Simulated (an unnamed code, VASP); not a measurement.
# One calculation of Lu, two programs

INCAR

```
  PREC = Accurate
  ENCUT = 520
  EDIFF = 1E-6
  ISMEAR = -1
  SIGMA = 0.1
  LREAL = F
  LASPH = T
  NELM = 100
  ALGO = Normal
  ISIF = 2
  LWAVE = F
  LCHARG = T
  GGA = PS
  LELF = T
  LVHAR = T
  NBANDS = 32
```

Contents of KPOINTS:

```
regular mesh
0
Gamma
  14 14 7
```

Contents of POSCAR:

```
Lu
1.0
   -2.3183683256      1.8986480466      1.6957167554
    1.8986480466     -2.3183683256      1.6957167554
    4.1569509236      4.1569509236     -2.4644352152
Lu
2
Direct
    0.9583721759      0.0416278241      0.0000000000
    0.7916278241      0.2083721759      0.5000000000
```

Input for the unnamed code:

```yaml
crystal:
  lattice:
    - [-2.3183683256, 1.8986480466, 1.6957167554]
    - [1.8986480466, -2.3183683256, 1.6957167554]
    - [4.1569509236, 4.1569509236, -2.4644352152]
  atoms:
    - { symbol: Lu, position: [0.9583721759, 0.0416278241, 0.0] }
    - { symbol: Lu, position: [0.7916278241, 0.2083721759, 0.5] }
hamiltonian:
  xc: pbesol
  pseudopotentials:
    kind: paw
    paw:
      Lu: "pseudopotentials/Lu.paw"
basis:
  ecutwfc: 420
  fft_grid_basis: typed
kpoints:
  mp_grid: { grid: [14, 14, 7], shift: [0, 0, 0] }
magnetization:
  spin_polarized: false
scf:
  occupations: { method: fermi_dirac, width: 0.1 }
  lower_state_search: "off"
output:
  stress: true
  write_density: true
  write_potential: true
  elf: true
  volumetric_format: npy
```

Alike in both runs: task single point; functional PBEsol; k mesh 14 × 14 × 7; occupations fermi-dirac, width 0.1 eV; no spin polarisation.

|  | VASP | unnamed code |
| --- | --- | --- |
| version | VASP 6.6.1 | unnamed code |
| potentials or method | VASP PAW PBE potentials, release 64 (Lu) | plane waves (420 eV) with PAW, scalar-relativistic |
| plane-wave cutoff (eV) | 520 | 420 |
| valence electrons in the cell | 50 | 50 |

```tsv
	VASP	unnamed code	unnamed code less VASP
pressure (GPa)	0.1	0.0	-0.13
```

VASP's potentials were made for PBE, not for PBEsol, and the unnamed code warns of the same on its side. The functional is the same, so the differences come from potentials, cutoffs and numerics.

Neither program's run includes spin-orbit coupling.

Time and hardware:

- unnamed code: 33 s of wall time on 2 threads of an AMD EPYC 7R43 (Zen 3), started by `dft run input.yaml --threads 2 --pin off --max-ram 5120MiB --backend cpu --events-out ev --progress --plain --runs-dir out`.

Each run was timed once on a shared host, so it is rough. A run may also have computed things that aren't shown. The unnamed code was a development build.
